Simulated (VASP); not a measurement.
# MgSe (Fm-3m) in VASP: G0W0 quasiparticle levels with LDA

Aim: the G0W0 quasiparticle levels of MgSe with LDA.

Program: VASP 6.6.1. These are calculated values, not measurements. Logs are shortened: lines on timing, memory, paths and dates and some standing lists are left out, and cuts for length are marked.

### Step 1. The cell of the first run

It takes space group Fm-3m (No. 225, cubic). Conventional cell: a = 5.473 Å, b = 5.473 Å, c = 5.473 Å, α = 90.00°, β = 90.00°, γ = 90.00°. Within 3.6 Å of Mg (site symmetry m-3m) lie 6 Se at 2.74 Å. Within 3.6 Å of Se (site symmetry m-3m) lie 6 Mg at 2.74 Å.

### Step 2. G0W0 quasiparticle levels, LDA

Input file POSCAR:

```
MgSe
1.0
    0.0000000000      2.7362693762      2.7362693762
    2.7362693762      0.0000000000      2.7362693762
    2.7362693762      2.7362693762      0.0000000000
Mg Se
1 1
Direct
    0.0000000000      0.0000000000      0.0000000000
    0.5000000000      0.5000000000      0.5000000000
```

Input file INCAR.step1:

```
ALGO = Normal ; EDIFF = 1E-8
ENCUT = 500 ; GGA = CA
ISMEAR = 0 ; LASPH = T
LCHARG = F ; LREAL = F
LWAVE = T ; NELM = 80
PREC = Accurate ; SIGMA = 0.01
```

Input file INCAR.step2:

```
ALGO = Exact ; EDIFF = 1E-8
ENCUT = 500 ; GGA = CA
ISMEAR = 0 ; ISTART = 1
LASPH = T ; LCHARG = F
LOPTICS = T ; LREAL = F
LWAVE = T ; NBANDS = 58
NELM = 1 ; PREC = Accurate
SIGMA = 0.01
```

Input file INCAR.step3:

```
ALGO = EVGW0 ; EDIFF = 1E-8
ENCUT = 500 ; ENCUTGW = 100.0
GGA = CA ; ISMEAR = 0
ISTART = 1 ; LASPH = T
LCHARG = F ; LREAL = F
LWAVE = F ; NBANDS = 58
NBANDSGW = 12 ; NELMGW = 1
NOMEGA = 48 ; PREC = Accurate
PRECFOCK = Fast ; SIGMA = 0.01
```

Input file KPOINTS:

```
k-points
0
Gamma
  4 4 4
```

Potentials or basis: VASP PAW LDA potentials, release 64 (Mg_GW, Se_GW).

The run is started by

```
> cat potpaw_LDA.64/Mg_GW/POTCAR potpaw_LDA.64/Se_GW/POTCAR > POTCAR
> cp INCAR.step1 INCAR
> mpirun -np 1 vasp_std > vasp.out
> cp INCAR.step2 INCAR
> mpirun -np 1 vasp_std > vasp.out
> cp INCAR.step3 INCAR
> mpirun -np 1 vasp_std > vasp.out
```

OUTCAR:

```text
EDIFF = 1E-8
   ENCUT = 500
   ENCUTGW = 100.0
   GGA = CA
   ISMEAR = 0
   ISTART = 1
   LASPH = T
   LREAL = F
   NELMGW = 1
   PREC = Accurate
   PRECFOCK = Fast

 ion  position               nearest neighbor table
   1  0.000  0.000  0.000-
   2  0.500  0.500  0.500-

  LATTYP: Found a face centered cubic cell.
 ALAT       =     5.4725387524

  Lattice vectors:

 A1 = (   0.0000000000,   2.7362693762,   2.7362693762)
 A2 = (   2.7362693762,   0.0000000000,   2.7362693762)
 A3 = (   2.7362693762,   2.7362693762,   0.0000000000)

Analysis of symmetry for initial positions (statically):
=====================================================================
 Subroutine PRICEL returns:
 Original cell was already a primitive cell.

 Routine SETGRP: Setting up the symmetry group for a
 face centered cubic supercell.

 Subroutine GETGRP returns: Found 48 space group operations
 (whereof 48 operations were pure point group operations)
 out of a pool of 48 trial point group operations.

The static configuration has the point symmetry O_h .

Analysis of symmetry for dynamics (positions and initial velocities):
=====================================================================
 Subroutine PRICEL returns:
 Original cell was already a primitive cell.

 Routine SETGRP: Setting up the symmetry group for a
 face centered cubic supercell.

 Subroutine GETGRP returns: Found 48 space group operations
 (whereof 48 operations were pure point group operations)
 out of a pool of 48 trial point group operations.

The dynamic configuration has the point symmetry O_h .

 Subroutine INISYM returns: Found 48 space group operations
 (whereof 48 operations are pure point group operations),
 and found     1 'primitive' translations

[... 69 lines left out ...]
   ISTART =      1    job   : 0-new  1-cont  2-samecut
   ICHARG =      0    charge: 1-file 2-atom 10-const
   ISPIN  =      1    spin polarized calculation?
   LNONCOLLINEAR =      F non collinear calculations
   LSORBIT =      F    spin-orbit coupling
   LASPH  =      T    aspherical Exc in radial PAW
   ENCUT  =  500.0 eV  36.75 Ry    6.06 a.u.   7.06  7.06  7.06*2*pi/ulx,y,z
   NELM   =     60;   NELMIN=  2; NELMDL=  0     # of ELM steps
   EDIFF  = 0.1E-07   stopping-criterion for ELM
   LREAL  =      F    real-space projection
   EDIFFG = 0.1E-06   stopping-criterion for IOM
   NSW    =      0    number of steps for IOM
   IBRION =     -1    ionic relax: 0-MD 1-quasi-New 2-CG
   NFREE  =      0    steps in history (QN), initial steepest desc. (CG)
   ISIF   =      0    stress and relaxation
   ISYM   =      3    0-nonsym 1-usesym 2-fastsym
   POTIM  = 0.5000    time-step for ionic-motion
   TEBEG  =    0.0;   TEEND  =   0.0 temperature during run
   PSTRESS=    0.0 pullay stress
   NELECT =       8.0000    total number of electrons
   NUPDOWN=      -1.0000    fix difference up-down
   EMIN   =  10.00;   EMAX   =-10.00  energy-range for DOS
   EFERMI =   0.00;   METHOD = LEGACY
   ISMEAR =     0;   SIGMA  =   0.01  broadening in eV -4-tet -1-fermi 0-gaus
   EFERMI_NEDOS =   21; number of points for ismear=-14 and -15
   IALGO  =     38    algorithm
   IMIX   =      4    mixing-type and parameters
     AMIX     =   0.40;   BMIX     =  1.00
     AMIX_MAG =   1.60;   BMIX_MAG =  1.00
  volume/ion in A,a.u.               =      20.49       138.25
  Fermi-wavevector in a.u.,A,eV,Ry     =   0.949735  1.794740 12.272420  0.901997
  Thomas-Fermi vector in A             =   2.078046
   LORBIT       =      0    0 simple, 1 ext, 2 COOP (PROOUT), +10 PAW based schemes
   GGA     = CA    functional components
   LHFCALC =     T    Hartree Fock is set to
   PRECFOCK=fast      Normal, Fast or Accurate (Low or Medium for compatibility)
   ENCUT4O =  -1.0   cutoff for four orbital integrals eV
   NKREDX  =     1    reduce k-point grid by
   NKREDY  =     1    reduce k-point grid by
   NKREDZ  =     1    reduce k-point grid by
   AEXX    =    1.0000 exact exchange contribution
   HFSCREEN=    0.0000 screening length (either q_TF or 0.3 A-1)
   HFSCREENC=   0.0000 screening length for correlation (either q_TF or 0.3 A-1)
   ENCUTFOCK=  -1.0 apply spherical cutoff to Coloumb kernel
   IVDW    =     0    specifies the selected vdW correction
   LEPSILON=     F    determine dielectric tensor
   LRPA    =     F    only Hartree local field effects (RPA)
   LRPAFORCE           =     F    calculate RPA forces
   ENCUTGW             = 100.0    cutoff for response function in eV
   ENCUTGWSOFT         =  80.0    soft cutoff for Coulomb kernel in GW response function in eV
   ENCUTLF             =  -1.0    cutoff for local field effects
   NELMGW              =     1    number of iterations in solving QP/BSE equation
   NELMHF              =     1    number of iterations in the inner HF iteration
   NKREDLFX            =     1    NKREDLFY  =   1   NKREDLFZ  =   1
 non-spin polarized calculation
 Gauss-broadening in eV      SIGMA  =   0.01
  energy-cutoff  :      500.00
  volume of cell :       40.97
 maximum number of plane-waves:      1056
  NGX = 16; NGY = 16; NGZ = 16
   NGX = 15   NGY = 15   NGZ = 15
 maximum number of plane-waves:       100
 NGX is ok and might be reduce to    14

 QP shifts <psi_nk| G(iteration)W_0 |psi_nk>: iteration 1
 for sc-GW calculations column KS-energies equals QP-energies in previous step
 and V_xc(KS)=  KS-energies - (<T + V_ion + V_H > + <T+V_H+V_ion>^1  + <V_x>^1)

 k-point   1 :       0.0000    0.0000    0.0000
  band No.  KS-energies  QP-energies   sigma(KS)   V_xc(KS)     V^pw_x(r,r')   Z            occupation Imag(sigma)

      1      -9.8015     -10.2399     -12.8626     -12.2287     -19.6444       0.6916       2.0000       1.3580
      2       3.1031       2.7307     -12.8062     -12.3228     -14.7247       0.7705       2.0000       0.0773
      3       3.1031       2.7307     -12.8062     -12.3228     -14.7247       0.7705       2.0000       0.0773
      4       3.1031       2.7307     -12.8062     -12.3228     -14.7247       0.7705       2.0000       0.0773
      5       5.3888       6.3710      -8.6310      -9.8797      -5.1033       0.7866       0.0000      -0.0810
      6      10.4389      11.0510      -8.0126      -8.8039      -3.7528       0.7736       0.0000      -0.1287
      7      10.4389      11.0510      -8.0126      -8.8039      -3.7528       0.7736       0.0000      -0.1287
      8      10.4389      11.0510      -8.0126      -8.8039      -3.7528       0.7736       0.0000      -0.1287
      9      12.9953      13.7318      -8.6450      -9.6191      -3.9863       0.7560       0.0000      -0.2183
     10      12.9953      13.7318      -8.6450      -9.6191      -3.9863       0.7560       0.0000      -0.2183
     11      13.9376      14.2356      -7.0681      -7.4642      -1.8247       0.7523       0.0000      -0.3091
     12      13.9853      14.7892      -7.6708      -8.7655      -2.1742       0.7344       0.0000      -0.3896
[... 100 lines left out ...]
      1      -8.3503      -8.5731     -13.5096     -13.1920     -19.9629       0.7014       2.0000       1.1005
      2      -0.2007      -0.7908     -11.3922     -10.5905     -14.0620       0.7359       2.0000       0.1434
      3      -0.2007      -0.7908     -11.3922     -10.5905     -14.0620       0.7359       2.0000       0.1434
      4       0.5297       0.0783     -11.2498     -10.6465     -13.5048       0.7481       2.0000       0.1125
      5       7.4510       8.2847      -9.1006     -10.1805      -5.4740       0.7720       0.0000      -0.0978
      6       9.8556      10.6571      -8.0098      -9.0620      -3.5275       0.7617       0.0000      -0.1557
      7      10.5692      11.2116      -8.6064      -9.4457      -4.2771       0.7654       0.0000      -0.1459
      8      10.5692      11.2116      -8.6064      -9.4457      -4.2771       0.7654       0.0000      -0.1459
      9      15.8664      16.7165      -8.5991      -9.7437      -2.8726       0.7427       0.0000      -0.5774
     10      15.8664      16.7165      -8.5991      -9.7437      -2.8726       0.7427       0.0000      -0.5774
     11      17.6471      18.5549      -8.8011      -9.9953      -3.2526       0.7601       0.0000      -0.6220
     12      19.4081      20.0666      -9.5735     -10.4503      -3.9312       0.7511       0.0000      -0.6748
```

Wall time 93 s (1 thread of Intel Xeon 8259CL, shared host); peak memory 0.37 GiB.

What came out:

- Band gap on the k mesh, mean-field level: 1.59 eV, indirect (least direct gap 2.29 eV)
- Quasiparticle gap: 2.73 eV
- Least direct quasiparticle gap: 3.64 eV

Caveat: the k points lie up to 0.50 Å⁻¹ apart; bands, screening cutoff and mesh are small and nothing is extrapolated, so the quasiparticle values aren't converged. A k mesh can miss the band edges.
